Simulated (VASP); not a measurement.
# GaSb in VASP: single point with PBE+D3(BJ)

Aim: the single point of GaSb with PBE+D3(BJ).

All numbers are computed with VASP 6.6.1; they aren't measurements. Logs are shortened: lines on timing, memory, paths and dates and some standing lists are left out, and cuts for length are marked.

## Step 1: The cell of the first run

The cell holds a slab with vacuum, 4 atoms: a = 4.349 Å, b = 4.349 Å, c = 18.910 Å, α = 90.00°, β = 90.00°, γ = 120.00°.

## Step 2: Single point, PBE+D3(BJ)

The input, INCAR:

```
SYSTEM = GaSb
PREC = Accurate
ENCUT = 400
EDIFF = 1E-6
ISMEAR = 0
SIGMA = 0.05
LREAL = .False.
LASPH = .True.
NELM = 120
ALGO = Normal
ISIF = 2
LWAVE = .False.
LCHARG = .False.
LDIPOL = .True.
IDIPOL = 3
DIPOL = 0.5 0.5 0.381
GGA = PE
IVDW = 12
NBANDS = 26
GGA_COMPAT = .False.
NELMDL = -8
```

The input, KPOINTS:

```
Automatic mesh
0
Gamma
  6 6 1
  0 0 0
```

The input, POSCAR:

```
GaSb
1.0
    4.3491655498      0.0000000000      0.0000000000
   -2.1745827749      3.7664878514      0.0000000000
    0.0000000000      0.0000000000     18.9102909690
Ga Sb
2 2
Direct
    0.3333333333      0.6666666667      0.2752546480
    0.6666666667      0.3333333333      0.5240686664
    0.6666666667      0.3333333333      0.2379656668
    0.3333333333      0.6666666667      0.4867796852
```

Potentials or basis: VASP PAW PBE potentials, release 64 (Ga_d, Sb).

Launch:

```bash
> cat potpaw_PBE.64/Ga_d/POTCAR potpaw_PBE.64/Sb/POTCAR > POTCAR
> mpirun -np 1 vasp_std > vasp.out
```

OUTCAR:

```text
SYSTEM = GaSb
   PREC = Accurate
   ENCUT = 400
   EDIFF = 1E-6
   ISMEAR = 0
   LREAL = .False.
   LASPH = .True.
   NELM = 120
   ISIF = 2
   GGA = PE
   IVDW = 12
   NELMDL = -8
 IVDW          = 12

 ion  position               nearest neighbor table
   1  0.333  0.667  0.275-   3 2.61   3 2.61   3 2.61
   2  0.667  0.333  0.524-   4 2.61   4 2.61   4 2.61
   3  0.667  0.333  0.238-   1 2.61   1 2.61   1 2.61
   4  0.333  0.667  0.487-   2 2.61   2 2.61   2 2.61

  LATTYP: Found a hexagonal cell.
 ALAT       =     4.3491655498
 C/A-ratio  =     4.3480273980

  Lattice vectors:

 A1 = (   4.3491655498,   0.0000000000,   0.0000000000)
 A2 = (  -2.1745827749,   3.7664878514,   0.0000000000)
 A3 = (   0.0000000000,   0.0000000000,  18.9102909690)

Analysis of symmetry for initial positions (statically):
=====================================================================
 Subroutine PRICEL returns:
 Original cell was already a primitive cell.

 Routine SETGRP: Setting up the symmetry group for a
 hexagonal supercell.

 Subroutine GETGRP returns: Found  6 space group operations
 (whereof  6 operations were pure point group operations)
 out of a pool of 24 trial point group operations.

The static configuration has the point symmetry C_3v.

Analysis of symmetry for dynamics (positions and initial velocities):
=====================================================================
 Subroutine PRICEL returns:
 Original cell was already a primitive cell.

 Routine SETGRP: Setting up the symmetry group for a
 hexagonal supercell.

 Subroutine GETGRP returns: Found  6 space group operations
 (whereof  6 operations were pure point group operations)
 out of a pool of 24 trial point group operations.

The dynamic configuration has the point symmetry C_3v.

 Subroutine INISYM returns: Found  6 space group operations
 (whereof  6 operations are pure point group operations),
 and found     1 'primitive' translations

----------------------------------------------------------------------------------------

                                     Primitive cell

  volume of cell :     309.7710

  direct lattice vectors                    reciprocal lattice vectors
     4.349165550  0.000000000  0.000000000     0.229929164  0.132749665  0.000000000
    -2.174582775  3.766487851  0.000000000     0.000000000  0.265499330  0.000000000
     0.000000000  0.000000000 18.910290969     0.000000000  0.000000000  0.052881259
[... 74 lines left out ...]
   IBRION =     -1    ionic relax: 0-MD 1-quasi-New 2-CG
   NFREE  =      0    steps in history (QN), initial steepest desc. (CG)
   ISIF   =      2    stress and relaxation
   ISYM   =      2    0-nonsym 1-usesym 2-fastsym
   POTIM  = 0.5000    time-step for ionic-motion
   TEBEG  =    0.0;   TEEND  =   0.0 temperature during run
   PSTRESS=    0.0 pullay stress
   NELECT =      36.0000    total number of electrons
   NUPDOWN=      -1.0000    fix difference up-down
   EMIN   =  10.00;   EMAX   =-10.00  energy-range for DOS
   EFERMI =   0.00;   METHOD = LEGACY
   ISMEAR =     0;   SIGMA  =   0.05  broadening in eV -4-tet -1-fermi 0-gaus
   EFERMI_NEDOS =   21; number of points for ismear=-14 and -15
   IALGO  =     38    algorithm
   IMIX   =      4    mixing-type and parameters
     AMIX     =   0.40;   BMIX     =  1.00
     AMIX_MAG =   1.60;   BMIX_MAG =  1.00
  volume/ion in A,a.u.               =      77.44       522.61
  Fermi-wavevector in a.u.,A,eV,Ry     =   0.798906  1.509713  8.683919  0.638250
  Thomas-Fermi vector in A             =   1.905907
   LORBIT       =      0    0 simple, 1 ext, 2 COOP (PROOUT), +10 PAW based schemes
   GGA     = PE    functional components
   LHFCALC =     F    Hartree Fock is set to
   AEXX    =    0.0000 exact exchange contribution
   IVDW    =    12    specifies the selected vdW correction
   LEPSILON=     F    determine dielectric tensor
   LRPA    =     F    only Hartree local field effects (RPA)
 non-spin polarized calculation
 Gauss-broadening in eV      SIGMA  =   0.05
  energy-cutoff  :      400.00
  volume of cell :      309.77
 maximum number of plane-waves:      5661
   NGX = 15   NGY = 15   NGZ = 61

 number of electron      35.9999979 magnetization

 dipolmoment           0.000000      0.000000     -0.118416 electrons x Angstroem

 Free energy of the ion-electron system (eV)
  ---------------------------------------------------
  ext. energy  EPLUGINS =         0.00000000
  ---------------------------------------------------
  free energy    TOTEN  =       -13.21415307 eV

  energy without entropy =      -13.21399672  energy(sigma->0) =      -13.21407489

 E-fermi :  -1.0380     XC(G=0):  -4.2593

 val. band max:       -1.1239266099   @ k =   0.0000   0.0000   0.0000
 cond. band min:      -0.9613269364   @ k =   0.0000   0.0000   0.0000
 fundamental gap:      0.1625996735
 Fermi energy:        -1.0379874904

 k-point     1 :       0.0000    0.0000    0.0000
  band No.  band energies     occupation
      1     -16.4951      2.00000
      2     -16.4400      2.00000
      3     -16.4400      2.00000
      4     -16.3753      2.00000
      5     -16.3752      2.00000
      6     -15.7063      2.00000
[... 192 lines left out ...]
     25       4.7616      0.00000
     26       4.8522      0.00000

------------------------ aborting loop because EDIFF is reached ----------------------------------------

 vacuum level on the upper side and lower side of the slab       (xc-potential included)        -0.641         0.617

 Edisp (eV)   -0.73983

 E8    (eV) :    -0.3547

  FORCE on cell =-STRESS in cart. coord.  units (eV):
  Direction    XX          YY          ZZ          XY          YZ          ZX
  --------------------------------------------------------------------------------------
  -------------------------------------------------------------------------------------
  Total      -0.11404    -0.11404    -0.84774    -0.00000     0.00000     0.00000
  in kB      -0.58985    -0.58985    -4.38462    -0.00000     0.00000     0.00000
  external pressure =       -1.85 kB  Pullay stress =        0.00 kB

 VOLUME and BASIS-vectors are now :
 -----------------------------------------------------------------------------
  energy-cutoff  :      400.00
  volume of cell :      309.77
      direct lattice vectors                 reciprocal lattice vectors
     4.349165550  0.000000000  0.000000000     0.229929164  0.132749665  0.000000000
    -2.174582775  3.766487851  0.000000000     0.000000000  0.265499330  0.000000000
     0.000000000  0.000000000 18.910290969     0.000000000  0.000000000  0.052881259

 POSITION                                       TOTAL-FORCE (eV/Angst)
 -----------------------------------------------------------------------------------
     -0.00000      2.51099      5.20515         0.000000     -0.000000      0.187330
      2.17458      1.25550      9.91029         0.000000     -0.000000     -0.014181
      2.17458      1.25550      4.50000        -0.000000      0.000000     -0.008398
     -0.00000      2.51099      9.20515        -0.000000      0.000000     -0.164752
 -----------------------------------------------------------------------------------
    total drift:                               -0.000003     -0.000000     -0.000612

  FREE ENERGIE OF THE ION-ELECTRON SYSTEM (eV)
  ---------------------------------------------------
  free  energy   TOTEN  =       -13.9539875850 eV

  energy  without entropy=      -13.9538312285  energy(sigma->0) =      -13.95390941

 vacuum level on the upper side and lower side of the slab         2.718         3.990
```

stdout:

```text
POSCAR found type information on POSCAR GaSb
 POSCAR found :  2 types and       4 ions
 scaLAPACK will be used
 LDA part: xc-table for (Slater+PW92), standard interpolation
 POSCAR, INCAR and KPOINTS ok, starting setup
 FFT: planning ... GRIDC
 FFT: planning ... GRID_SOFT
 FFT: planning ... GRID
 WAVECAR not read
 entering main loop
```

Run time: 63 s. Hardware: 1 thread of Intel Xeon 8481C, shared host; peak memory 0.3 GiB.

What came out:

| Property | Result |
| --- | --- |
| Free energy | -13.9540 eV |
| Largest force | 0.187 eV/Å |
| Band gap on the k mesh | 0.16 eV |
| Dispersion energy per atom | -0.185 eV |

Forces in eV/Å, atoms in the order of the input:
```
Ga   0.000  0.000  0.187
Ga   0.000  0.000 -0.014
Sb   0.000  0.000 -0.008
Sb   0.000  0.000 -0.165
```

Caveat: semilocal functionals underestimate gaps, and a narrow one can read as zero; spin-orbit coupling is left out, which moves the levels of the heavy elements.
